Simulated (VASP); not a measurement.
# BAs (I-4m2) in VASP: single point with PBE

Aim: the single point of BAs with PBE.

All numbers are computed with VASP 6.6.1; they aren't measurements. Logs are shortened: lines on timing, memory, paths and dates and some standing lists are left out, and cuts for length are marked.

## 1. The cell of the first run

It takes space group I-4m2 (No. 119, tetragonal). Conventional cell: a = 3.467 Å, b = 3.467 Å, c = 4.729 Å, α = 90.00°, β = 90.00°, γ = 90.00°. Within 2.8 Å of B (site symmetry -4m2) lie 4 As at 2.10 Å. As (site symmetry -4m2) has 4 B at 2.10 Å within 2.8 Å.

## 2. Single point, PBE (epitaxial xy strain +2.5%)

The input, INCAR:

```
ALGO = Normal ; EDIFF = 1E-6
ENCUT = 560 ; GGA = PE
GGA_COMPAT = F ; ISIF = 2
ISMEAR = -1 ; LASPH = T
LCHARG = F ; LREAL = F
LWAVE = F ; NBANDS = 16
NELM = 120 ; PREC = Accurate
SIGMA = 0.02
```

The input, KPOINTS:

```
k-points
0
Gamma
  10 10 10
```

The input, POSCAR:

```
BAs
1.0
    0.0000000000      2.4516642976      2.3643689670
    2.4516642976      0.0000000000      2.3643689670
    2.4516642976      2.4516642976      0.0000000000
B As
1 1
Direct
    0.0000000000      0.0000000000      0.0000000000
    0.2500000000      0.2500000000      0.2500000000
```

Potentials or basis: VASP PAW PBE potentials, release 64 (B, As_d).

On the command line:

```sh
cat potpaw_PBE.64/B/POTCAR potpaw_PBE.64/As_d/POTCAR > POTCAR
mpirun -np 1 vasp_std > vasp.out
```

OUTCAR:

```text
EDIFF = 1E-6
   ENCUT = 560
   GGA = PE
   ISIF = 2
   ISMEAR = -1
   LASPH = T
   LREAL = F
   NELM = 120
   PREC = Accurate

 ion  position               nearest neighbor table
   1  0.000  0.000  0.000-   2 2.10   2 2.10   2 2.10   2 2.10
   2  0.250  0.250  0.250-   1 2.10   1 2.10   1 2.10   1 2.10

  LATTYP: Found a body centered tetragonal cell.
 ALAT       =     3.4671769001
 C/A-ratio  =     1.3638582831

  Lattice vectors:

 A1 = (   0.0000000000,  -2.4516642976,  -2.3643689670)
 A2 = (   0.0000000000,   2.4516642976,  -2.3643689670)
 A3 = (   2.4516642976,   0.0000000000,   2.3643689670)

Analysis of symmetry for initial positions (statically):
=====================================================================
 Subroutine PRICEL returns:
 Original cell was already a primitive cell.

 Routine SETGRP: Setting up the symmetry group for a
 body centered tetragonal supercell.

 Subroutine GETGRP returns: Found  8 space group operations
 (whereof  8 operations were pure point group operations)
 out of a pool of 16 trial point group operations.

The static configuration has the point symmetry D_2d.

Analysis of symmetry for dynamics (positions and initial velocities):
=====================================================================
 Subroutine PRICEL returns:
 Original cell was already a primitive cell.

 Routine SETGRP: Setting up the symmetry group for a
 body centered tetragonal supercell.

 Subroutine GETGRP returns: Found  8 space group operations
 (whereof  8 operations were pure point group operations)
 out of a pool of 16 trial point group operations.

The dynamic configuration has the point symmetry D_2d.

 Subroutine INISYM returns: Found  8 space group operations
 (whereof  8 operations are pure point group operations),
 and found     1 'primitive' translations

----------------------------------------------------------------------------------------

                                     Primitive cell

  volume of cell :      28.4228

  direct lattice vectors                    reciprocal lattice vectors
     0.000000000  2.451664298  2.364368967    -0.203943093  0.203943093  0.211472916
     2.451664298  0.000000000  2.364368967     0.203943093 -0.203943093  0.211472916
     2.451664298  2.451664298  0.000000000     0.203943093  0.203943093 -0.211472916

  length of vectors
     3.406009166  3.406009166  3.467176900     0.357639993  0.357639993  0.357639993

  position of ions in fractional coordinates (direct lattice)
     0.000000000  0.000000000  0.000000000
     0.250000000  0.250000000  0.250000000

  ion indices of the primitive-cell ions
   primitive index   ion index
                 1           1
                 2           2

----------------------------------------------------------------------------------------

 KPOINTS: k-points

Automatic generation of k-mesh.
 Grid dimensions read from file:
 generate k-points for:   10   10   10

 Generating k-lattice:

  Cartesian coordinates                     Fractional coordinates (reciprocal lattice)
    -0.020394309  0.020394309  0.021147292     0.100000000 -0.000000000  0.000000000
     0.020394309 -0.020394309  0.021147292    -0.000000000  0.100000000  0.000000000
     0.020394309  0.020394309 -0.021147292     0.000000000  0.000000000  0.100000000

  Length of vectors
     0.035763999  0.035763999  0.035763999

  Shift w.r.t. Gamma in fractional coordinates (k-lattice)
     0.000000000  0.000000000  0.000000000

 Subroutine IBZKPT returns following result:
 ===========================================

 Found    102 irreducible k-points:

 Following reciprocal coordinates:
            Coordinates               Weight
  0.000000  0.000000  0.000000      1.000000
  0.100000 -0.000000  0.000000      8.000000
  0.200000 -0.000000  0.000000      8.000000
  0.300000  0.000000  0.000000      8.000000
  0.400000 -0.000000  0.000000      8.000000
  0.500000  0.000000  0.000000      4.000000
[... 16 lines left out ...]
  0.300000  0.300000  0.000000      2.000000
  0.400000  0.300000  0.000000      8.000000
 [... further k-points ...]
   k-points           NKPTS =    102   k-points in BZ     NKDIM =    102   number of bands    NBANDS=     16
   number of dos      NEDOS =    301   number of ions     NIONS =      2
   total plane-waves  NPLWV =  21952
   dimension x,y,z NGX =    28 NGY =   28 NGZ =   28
   dimension x,y,z NGXF=    56 NGYF=   56 NGZF=   56
   ions per type =               1   1
   NGX,Y,Z   is equivalent  to a cutoff of  13.67, 13.67, 13.43 a.u.
   NGXF,Y,Z  is equivalent  to a cutoff of  27.33, 27.33, 26.85 a.u.
 SYSTEM =  unknown system
   PREC   = accura    normal or accurate (medium, high low for compatibility)
   ISTART =      0    job   : 0-new  1-cont  2-samecut
   ICHARG =      2    charge: 1-file 2-atom 10-const
   ISPIN  =      1    spin polarized calculation?
   LNONCOLLINEAR =      F non collinear calculations
   LSORBIT =      F    spin-orbit coupling
   LASPH  =      T    aspherical Exc in radial PAW
   ENCUT  =  560.0 eV  41.16 Ry    6.42 a.u.   6.57  6.57  6.69*2*pi/ulx,y,z
   NELM   =    120;   NELMIN=  2; NELMDL= -5     # of ELM steps
   EDIFF  = 0.1E-05   stopping-criterion for ELM
   LREAL  =      F    real-space projection
   EDIFFG = 0.1E-04   stopping-criterion for IOM
   NSW    =      0    number of steps for IOM
   IBRION =     -1    ionic relax: 0-MD 1-quasi-New 2-CG
   NFREE  =      0    steps in history (QN), initial steepest desc. (CG)
   ISIF   =      2    stress and relaxation
   ISYM   =      2    0-nonsym 1-usesym 2-fastsym
   POTIM  = 0.5000    time-step for ionic-motion
   TEBEG  =    0.0;   TEEND  =   0.0 temperature during run
   PSTRESS=    0.0 pullay stress
   NELECT =      18.0000    total number of electrons
   NUPDOWN=      -1.0000    fix difference up-down
   EMIN   =  10.00;   EMAX   =-10.00  energy-range for DOS
   EFERMI =   0.00;   METHOD = LEGACY
   ISMEAR =    -1;   SIGMA  =   0.02  broadening in eV -4-tet -1-fermi 0-gaus
   EFERMI_NEDOS =   21; number of points for ismear=-14 and -15
   IALGO  =     38    algorithm
   IMIX   =      4    mixing-type and parameters
     AMIX     =   0.40;   BMIX     =  1.00
     AMIX_MAG =   1.60;   BMIX_MAG =  1.00
  volume/ion in A,a.u.               =      14.21        95.90
  Fermi-wavevector in a.u.,A,eV,Ry     =   1.405864  2.656697 26.891276  1.976453
  Thomas-Fermi vector in A             =   2.528282
   LORBIT       =      0    0 simple, 1 ext, 2 COOP (PROOUT), +10 PAW based schemes
   GGA     = PE    functional components
   LHFCALC =     F    Hartree Fock is set to
   AEXX    =    0.0000 exact exchange contribution
   IVDW    =     0    specifies the selected vdW correction
   LEPSILON=     F    determine dielectric tensor
   LRPA    =     F    only Hartree local field effects (RPA)
 non-spin polarized calculation
  energy-cutoff  :      560.00
  volume of cell :       28.42
 maximum number of plane-waves:       881
 NGX is ok and might be reduce to    28

 number of electron      17.9999994 magnetization

 Free energy of the ion-electron system (eV)
  ---------------------------------------------------
  ext. energy  EPLUGINS =         0.00000000
  ---------------------------------------------------
  free energy    TOTEN  =       -11.42455407 eV

  energy without entropy =      -11.42455407  energy(sigma->0) =      -11.42455407

 E-fermi :   4.9683     XC(G=0): -10.9313

 val. band max:        4.6197908563   @ k =   0.0000   0.0000   0.0000
 cond. band min:       5.3256388650   @ k =   0.4000   0.4000   0.0000
 fundamental gap:      0.7058480087
 Fermi energy:         4.9682934021

 k-point     1 :       0.0000    0.0000    0.0000
  band No.  band energies     occupation
      1     -31.3337      2.00000
      2     -31.3337      2.00000
      3     -31.3285      2.00000
      4     -31.3141      2.00000
      5     -31.3098      2.00000
      6     -10.6219      2.00000
[... 8 lines left out ...]
     15      16.9045      0.00000
     16      17.8140      0.00000

 k-point     2 :       0.1000   -0.0000    0.0000
  band No.  band energies     occupation
      1     -31.3333      2.00000
      2     -31.3331      2.00000
      3     -31.3281      2.00000
      4     -31.3141      2.00000
      5     -31.3097      2.00000
      6     -10.4639      2.00000
[... 8 lines left out ...]
     15      15.9460      0.00000
     16      16.5558      0.00000

 k-point     3 :       0.2000   -0.0000    0.0000
  band No.  band energies     occupation
      1     -31.3322      2.00000
      2     -31.3314      2.00000
      3     -31.3271      2.00000
      4     -31.3140      2.00000
      5     -31.3093      2.00000
      6      -9.9988      2.00000
[... 8 lines left out ...]
     15      15.3772      0.00000
     16      15.9101      0.00000

 k-point     4 :       0.3000    0.0000    0.0000
  band No.  band energies     occupation
      1     -31.3309      2.00000
      2     -31.3297      2.00000
      3     -31.3260      2.00000
      4     -31.3136      2.00000
      5     -31.3084      2.00000
      6      -9.2645      2.00000
[... 8 lines left out ...]
     15      15.9706      0.00000
     16      16.1976      0.00000
[... 324 lines left out ...]
 k-point    22 :      -0.2000    0.2000    0.0000
  band No.  band energies     occupation
      1     -31.3308      2.00000
      2     -31.3287      2.00000
      3     -31.3250      2.00000
      4     -31.3129      2.00000
      5     -31.3095      2.00000
      6      -9.0435      2.00000
[... 8 lines left out ...]
     15      16.6484      0.00000
     16      18.0571      0.00000

 k-point    23 :       0.3000    0.3000    0.0000
  band No.  band energies     occupation
      1     -31.3318      2.00000
      2     -31.3245      2.00000
      3     -31.3245      2.00000
      4     -31.3177      2.00000
      5     -31.3059      2.00000
      6      -8.7015      2.00000
[... 8 lines left out ...]
     15      19.1772      0.00000
     16      19.2288      0.00000

 k-point    24 :       0.4000    0.3000    0.0000
  band No.  band energies     occupation
      1     -31.3319      2.00000
      2     -31.3230      2.00000
      3     -31.3228      2.00000
      4     -31.3182      2.00000
      5     -31.3052      2.00000
      6      -7.9880      2.00000
[... 8 lines left out ...]
     15      19.8948      0.00000
     16      20.0842      0.00000

 [... further k-points ...]

------------------------ aborting loop because EDIFF is reached ----------------------------------------

  FORCE on cell =-STRESS in cart. coord.  units (eV):
  Direction    XX          YY          ZZ          XY          YZ          ZX
  --------------------------------------------------------------------------------------
  -------------------------------------------------------------------------------------
  Total       -0.9321395     -0.9321395      0.2842031      0.0000000      0.0000000      0.0000000
  in kB      -52.5441362    -52.5441362     16.0203556      0.0000000      0.0000000      0.0000000
  external PRESSURE =     -29.6893056 kB  Pullay stress =       0.0000000 kB

 VOLUME and BASIS-vectors are now :
 -----------------------------------------------------------------------------
  energy-cutoff  :      560.00
  volume of cell :       28.42
      direct lattice vectors                 reciprocal lattice vectors
     0.000000000  2.451664298  2.364368967    -0.203943093  0.203943093  0.211472916
     2.451664298  0.000000000  2.364368967     0.203943093 -0.203943093  0.211472916
     2.451664298  2.451664298  0.000000000     0.203943093  0.203943093 -0.211472916

 POSITION                                       TOTAL-FORCE (eV/Angst)
 -----------------------------------------------------------------------------------
      0.00000      0.00000      0.00000        -0.000000     -0.000000     -0.000000
      1.22583      1.22583      1.18218         0.000000      0.000000      0.000000
 -----------------------------------------------------------------------------------
    total drift:                                0.000001      0.000001     -0.000000

  FREE ENERGIE OF THE ION-ELECTRON SYSTEM (eV)
  ---------------------------------------------------
  free  energy   TOTEN  =       -11.4245540725 eV

  energy  without entropy=      -11.4245540725  energy(sigma->0) =      -11.42455407
```

It took 67 s on 1 thread of Intel Xeon Platinum 8259CL at 2.50GHz (Skylake/Cascade Lake), shared host; peak memory 0.19 GiB.

Results:

* Free energy: -11.4246 eV
* Pressure: -3.0 GPa
* Band gap on the k mesh: 0.71 eV (least direct gap 2.86 eV)

Caveat: the cell differs from its parent crystal (epitaxial xy strain +2.5%); the stress differs along the axes, from -5 to 2 GPa; semilocal functionals underestimate gaps, and a narrow one can read as zero. A k mesh can miss the band edges.
